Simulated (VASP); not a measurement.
# Ge5H3 in VASP: further runs

The runs below take Ge5H3 through single point, with LDA.

Everything below comes from runs of VASP 6.6.1. Logs are shortened: lines on timing, memory, paths and dates and some standing lists are left out, and cuts for length are marked.

### 1 The cell of the first run

The cell holds a slab with vacuum, 8 atoms: a = 3.975 Å, b = 3.975 Å, c = 25.534 Å, α = 90.00°, β = 90.00°, γ = 90.00°.

### 2 Single point, LDA

Input file INCAR:

```
  PREC = Accurate
  ENCUT = 520
  EDIFF = 1E-7
  ISMEAR = 0
  SIGMA = 0.1
  LREAL = F
  LASPH = T
  NELM = 80
  ALGO = Normal
  ISIF = 2
  LWAVE = F
  LCHARG = T
  LDIPOL = T
  IDIPOL = 3
  DIPOL = 0.5 0.5 0.462
  LELF = T
  LVHAR = T
  LVACPOTAV = T
  NBANDS = 46
```

Input file KPOINTS:

```
Automatic mesh
0
Gamma
  7 7 1
```

Input file POSCAR:

```
Ge5H3
1.0
    3.9752274049      0.0000000000      0.0000000000
    0.0000000000      3.9752274049      0.0000000000
    0.0000000000      0.0000000000     25.5341125095
H Ge
3 5
Direct
    0.5000000000      0.8245273461      0.3328880139
    0.5000000000      0.1754726539      0.3328880139
    0.5000000000      0.5000000000      0.6444559678
    0.5000000000      0.5000000000      0.3686163753
    0.0000000000      0.5000000000      0.4236586301
    0.0000000000      0.0000000000      0.4783879137
    0.5000000000      0.0000000000      0.5344702661
    0.5000000000      0.5000000000      0.5843954645
```

Potentials or basis: VASP PAW LDA potentials, release 64 (H, Ge_d).

Command:

```console
> cat potpaw_LDA.64/H/POTCAR potpaw_LDA.64/Ge_d/POTCAR > POTCAR
> mpirun -np 1 vasp_std > vasp.out
```

OUTCAR:

```text
PREC = Accurate
   ENCUT = 520
   EDIFF = 1E-7
   ISMEAR = 0
   LREAL = F
   LASPH = T
   NELM = 80
   ISIF = 2

 ion  position               nearest neighbor table
   1  0.500  0.825  0.333-   4 1.58
   2  0.500  0.175  0.333-   4 1.58
   3  0.500  0.500  0.644-   8 1.53
   4  0.500  0.500  0.369-   1 1.58   2 1.58   5 2.43   5 2.43
   5  0.000  0.500  0.424-   6 2.43   6 2.43   4 2.43   4 2.43
   6  0.000  0.000  0.478-   5 2.43   5 2.43   7 2.45   7 2.45
   7  0.500  0.000  0.534-   8 2.36   8 2.36   6 2.45   6 2.45
   8  0.500  0.500  0.584-   3 1.53   7 2.36   7 2.36

  LATTYP: Found a simple tetragonal cell.
 ALAT       =     3.9752274049
 C/A-ratio  =     6.4233086334

  Lattice vectors:

 A1 = (   3.9752274049,   0.0000000000,   0.0000000000)
 A2 = (   0.0000000000,   3.9752274049,   0.0000000000)
 A3 = (   0.0000000000,   0.0000000000,  25.5341125095)

Analysis of symmetry for initial positions (statically):
=====================================================================
 Subroutine PRICEL returns:
 Original cell was already a primitive cell.

 Routine SETGRP: Setting up the symmetry group for a
 simple tetragonal supercell.

 Subroutine GETGRP returns: Found  4 space group operations
 (whereof  4 operations were pure point group operations)
 out of a pool of 16 trial point group operations.

The static configuration has the point symmetry C_2v.

Analysis of symmetry for dynamics (positions and initial velocities):
=====================================================================
 Subroutine PRICEL returns:
 Original cell was already a primitive cell.

 Routine SETGRP: Setting up the symmetry group for a
 simple tetragonal supercell.

 Subroutine GETGRP returns: Found  4 space group operations
 (whereof  4 operations were pure point group operations)
 out of a pool of 16 trial point group operations.

The dynamic configuration has the point symmetry C_2v.

 Subroutine INISYM returns: Found  4 space group operations
 (whereof  4 operations are pure point group operations),
 and found     1 'primitive' translations

----------------------------------------------------------------------------------------

                                     Primitive cell

  volume of cell :     403.5011

  direct lattice vectors                    reciprocal lattice vectors
     3.975227405  0.000000000  0.000000000     0.251557936  0.000000000  0.000000000
     0.000000000  3.975227405  0.000000000     0.000000000  0.251557936  0.000000000
     0.000000000  0.000000000 25.534112510     0.000000000  0.000000000  0.039163296

  length of vectors
     3.975227405  3.975227405 25.534112510     0.251557936  0.251557936  0.039163296

  position of ions in fractional coordinates (direct lattice)
     0.500000000  0.824527346  0.332888014
     0.500000000  0.175472654  0.332888014
     0.500000000  0.500000000  0.644455968
     0.500000000  0.500000000  0.368616375
     0.000000000  0.500000000  0.423658630
     0.000000000  0.000000000  0.478387914
     0.500000000  0.000000000  0.534470266
     0.500000000  0.500000000  0.584395464

  ion indices of the primitive-cell ions
   primitive index   ion index
                 1           1
                 2           2
                 3           3
                 4           4
                 5           5
                 6           6
                 7           7
                 8           8

----------------------------------------------------------------------------------------

 KPOINTS: Automatic mesh

Automatic generation of k-mesh.
 Grid dimensions read from file:
 generate k-points for:    7    7    1

 Generating k-lattice:

  Cartesian coordinates                     Fractional coordinates (reciprocal lattice)
     0.035936848  0.000000000  0.000000000     0.142857143  0.000000000  0.000000000
     0.000000000  0.035936848  0.000000000     0.000000000  0.142857143  0.000000000
     0.000000000  0.000000000  0.039163296     0.000000000  0.000000000  1.000000000

  Length of vectors
     0.035936848  0.035936848  0.039163296

  Shift w.r.t. Gamma in fractional coordinates (k-lattice)
     0.000000000  0.000000000  0.000000000

 Subroutine IBZKPT returns following result:
 ===========================================

 Found     16 irreducible k-points:

 Following reciprocal coordinates:
            Coordinates               Weight
  0.000000  0.000000  0.000000      1.000000
  0.142857  0.000000  0.000000      2.000000
  0.000000  0.142857  0.000000      2.000000
  0.285714  0.000000  0.000000      2.000000
  0.000000  0.285714  0.000000      2.000000
  0.428571  0.000000  0.000000      2.000000
[... 8 lines left out ...]
 -0.285714  0.428571  0.000000      4.000000
  0.428571  0.428571  0.000000      4.000000
   k-points           NKPTS =     16   k-points in BZ     NKDIM =     16   number of bands    NBANDS=     46
   number of dos      NEDOS =    301   number of ions     NIONS =      8
   total plane-waves  NPLWV = 172800
   dimension x,y,z NGX =    30 NGY =   30 NGZ =  192
   dimension x,y,z NGXF=    60 NGYF=   60 NGZF=  384
   ions per type =               3   5
   NGX,Y,Z   is equivalent  to a cutoff of  12.55, 12.55, 12.50 a.u.
   NGXF,Y,Z  is equivalent  to a cutoff of  25.09, 25.09, 25.00 a.u.
 SYSTEM =  unknown system
   PREC   = accura    normal or accurate (medium, high low for compatibility)
   ISTART =      0    job   : 0-new  1-cont  2-samecut
   ICHARG =      2    charge: 1-file 2-atom 10-const
   ISPIN  =      1    spin polarized calculation?
   LNONCOLLINEAR =      F non collinear calculations
   LSORBIT =      F    spin-orbit coupling
   LASPH  =      T    aspherical Exc in radial PAW
   ENCUT  =  520.0 eV  38.22 Ry    6.18 a.u.   7.39  7.39 47.48*2*pi/ulx,y,z
   NELM   =     80;   NELMIN=  2; NELMDL= -5     # of ELM steps
   EDIFF  = 0.1E-06   stopping-criterion for ELM
   LREAL  =      F    real-space projection
   EDIFFG = 0.1E-05   stopping-criterion for IOM
   NSW    =      0    number of steps for IOM
   IBRION =     -1    ionic relax: 0-MD 1-quasi-New 2-CG
   NFREE  =      0    steps in history (QN), initial steepest desc. (CG)
   ISIF   =      2    stress and relaxation
   ISYM   =      2    0-nonsym 1-usesym 2-fastsym
   POTIM  = 0.5000    time-step for ionic-motion
   TEBEG  =    0.0;   TEEND  =   0.0 temperature during run
   PSTRESS=    0.0 pullay stress
   NELECT =      73.0000    total number of electrons
   NUPDOWN=      -1.0000    fix difference up-down
   EMIN   =  10.00;   EMAX   =-10.00  energy-range for DOS
   EFERMI =   0.00;   METHOD = LEGACY
   ISMEAR =     0;   SIGMA  =   0.10  broadening in eV -4-tet -1-fermi 0-gaus
   EFERMI_NEDOS =   21; number of points for ismear=-14 and -15
   IALGO  =     38    algorithm
   IMIX   =      4    mixing-type and parameters
     AMIX     =   0.40;   BMIX     =  1.00
     AMIX_MAG =   1.60;   BMIX_MAG =  1.00
  volume/ion in A,a.u.               =      50.44       340.37
  Fermi-wavevector in a.u.,A,eV,Ry     =   0.925907  1.749711 11.664335  0.857304
  Thomas-Fermi vector in A             =   2.051812
   LORBIT       =      0    0 simple, 1 ext, 2 COOP (PROOUT), +10 PAW based schemes
   GGA     = CA    functional components
   LHFCALC =     F    Hartree Fock is set to
   AEXX    =    0.0000 exact exchange contribution
   IVDW    =     0    specifies the selected vdW correction
   LEPSILON=     F    determine dielectric tensor
   LRPA    =     F    only Hartree local field effects (RPA)
 non-spin polarized calculation
 Gauss-broadening in eV      SIGMA  =   0.10
  energy-cutoff  :      520.00
  volume of cell :      403.50
 maximum number of plane-waves:     10939
 NGX is ok and might be reduce to    30

 dipolmoment           0.000000      0.000000     -0.001046 electrons x Angstroem

 number of electron      72.9999999 magnetization

 dipolmoment           0.000000      0.000000      0.003413 electrons x Angstroem

 Free energy of the ion-electron system (eV)
  ---------------------------------------------------
  ext. energy  EPLUGINS =         0.00000000
  ---------------------------------------------------
  free energy    TOTEN  =       -34.31890964 eV

  energy without entropy =      -34.31207337  energy(sigma->0) =      -34.31549151

 E-fermi :  -1.7461     XC(G=0):  -3.7693

 val. band max:       -1.8363247226   @ k =   0.2857   0.2857   0.0000
 cond. band min:      -1.7020056268   @ k =   0.2857   0.1429   0.0000
 fundamental gap:      0.1343190958
 Fermi energy:        -1.7461111447

 k-point     1 :       0.0000    0.0000    0.0000
  band No.  band energies     occupation
      1     -26.7171      2.00000
      2     -26.6984      2.00000
      3     -26.6928      2.00000
      4     -26.6431      2.00000
      5     -26.6347      2.00000
      6     -26.5917      2.00000
[... 38 lines left out ...]
     45       2.2741      0.00000
     46       2.9057      0.00000

 k-point     2 :       0.1429    0.0000    0.0000
  band No.  band energies     occupation
      1     -26.7179      2.00000
      2     -26.7090      2.00000
      3     -26.6858      2.00000
      4     -26.6370      2.00000
      5     -26.6323      2.00000
      6     -26.5882      2.00000
[... 38 lines left out ...]
     45       2.3493      0.00000
     46       2.8309      0.00000

 k-point     3 :       0.0000    0.1429    0.0000
  band No.  band energies     occupation
      1     -26.7319      2.00000
      2     -26.6990      2.00000
      3     -26.6952      2.00000
      4     -26.6314      2.00000
      5     -26.6300      2.00000
      6     -26.5941      2.00000
[... 38 lines left out ...]
     45       2.7787      0.00000
     46       2.7993      0.00000

 k-point     4 :       0.2857    0.0000    0.0000
  band No.  band energies     occupation
      1     -26.7196      2.00000
      2     -26.7165      2.00000
      3     -26.6798      2.00000
      4     -26.6410      2.00000
      5     -26.6182      2.00000
      6     -26.5813      2.00000
[... 528 lines left out ...]
     45       4.1901      0.00000
     46       4.5611      0.00000

 k-point    15 :      -0.2857    0.4286    0.0000
  band No.  band energies     occupation
      1     -26.7479      2.00000
      2     -26.7341      2.00000
      3     -26.6967      2.00000
      4     -26.6272      2.00000
      5     -26.5882      2.00000
      6     -26.5673      2.00000
[... 38 lines left out ...]
     45       4.2094      0.00000
     46       4.5895      0.00000

 k-point    16 :       0.4286    0.4286    0.0000
  band No.  band energies     occupation
      1     -26.7500      2.00000
      2     -26.7357      2.00000
      3     -26.6900      2.00000
      4     -26.6306      2.00000
      5     -26.5920      2.00000
      6     -26.5616      2.00000
[... 38 lines left out ...]
     45       3.9066      0.00000
     46       4.9424      0.00000

------------------------ aborting loop because EDIFF is reached ----------------------------------------

 vacuum level on the upper side and lower side of the slab       (xc-potential included)        -0.077        -0.120

  FORCE on cell =-STRESS in cart. coord.  units (eV):
  Direction    XX          YY          ZZ          XY          YZ          ZX
  --------------------------------------------------------------------------------------
  -------------------------------------------------------------------------------------
  Total       -2.9852664      1.8504322     -0.7047659      0.0000000      0.0000000      0.0000000
  in kB      -11.8535643      7.3474906     -2.7984061      0.0000000      0.0000000      0.0000000
  external PRESSURE =      -2.4348266 kB  Pullay stress =       0.0000000 kB

 VOLUME and BASIS-vectors are now :
 -----------------------------------------------------------------------------
  energy-cutoff  :      520.00
  volume of cell :      403.50
      direct lattice vectors                 reciprocal lattice vectors
     3.975227405  0.000000000  0.000000000     0.251557936  0.000000000  0.000000000
     0.000000000  3.975227405  0.000000000     0.000000000  0.251557936  0.000000000
     0.000000000  0.000000000 25.534112510     0.000000000  0.000000000  0.039163296

 POSITION                                       TOTAL-FORCE (eV/Angst)
 -----------------------------------------------------------------------------------
      1.98761      3.27768      8.50000         0.000000     -0.514260      0.233745
      1.98761      0.69754      8.50000         0.000000      0.514260      0.233745
      1.98761      1.98761     16.45561         0.000000      0.000000      0.025748
      1.98761      1.98761      9.41229         0.000000      0.000000     -0.234750
      0.00000      1.98761     10.81775         0.000000      0.000000     -0.252684
      0.00000      0.00000     12.21521         0.000000      0.000000      0.009149
      1.98761      0.00000     13.64722         0.000000      0.000000     -0.013292
      1.98761      1.98761     14.92202         0.000000      0.000000     -0.001661
 -----------------------------------------------------------------------------------
    total drift:                                0.000000      0.000000     -0.000642

  FREE ENERGIE OF THE ION-ELECTRON SYSTEM (eV)
  ---------------------------------------------------
  free  energy   TOTEN  =       -34.3189096399 eV

  energy  without entropy=      -34.3120733738  energy(sigma->0) =      -34.31549151

 vacuum level on the upper side and lower side of the slab         2.653         2.614
```

Wall time 4.9 min (1 thread of Intel Xeon 6975P-C (Granite Rapids), shared host); peak memory 0.46 GiB.

What came out:

```
Free energy                     : -34.3189 eV
Largest force                   : 0.565 eV/Å
Band gap on the k mesh          : zero (an odd number of electrons rules out a gap without spin polarisation)
Work function of the upper face : 4.40 eV
Work function of the lower face : 4.36 eV
```

Forces on the atoms (eV/Å):
```
H    0.000 -0.514  0.234
H    0.000  0.514  0.234
H    0.000  0.000  0.026
Ge   0.000  0.000 -0.235
Ge   0.000  0.000 -0.253
Ge   0.000  0.000  0.009
Ge   0.000  0.000 -0.013
Ge   0.000  0.000 -0.002
```

Caveat: an odd number of electrons without spin polarisation forces a metal; a magnetic or distorted state may lie lower.

(Part 1 of 2 ends here.)

The gap in the log of VASP goes by the Fermi energy; the results here count the filled bands.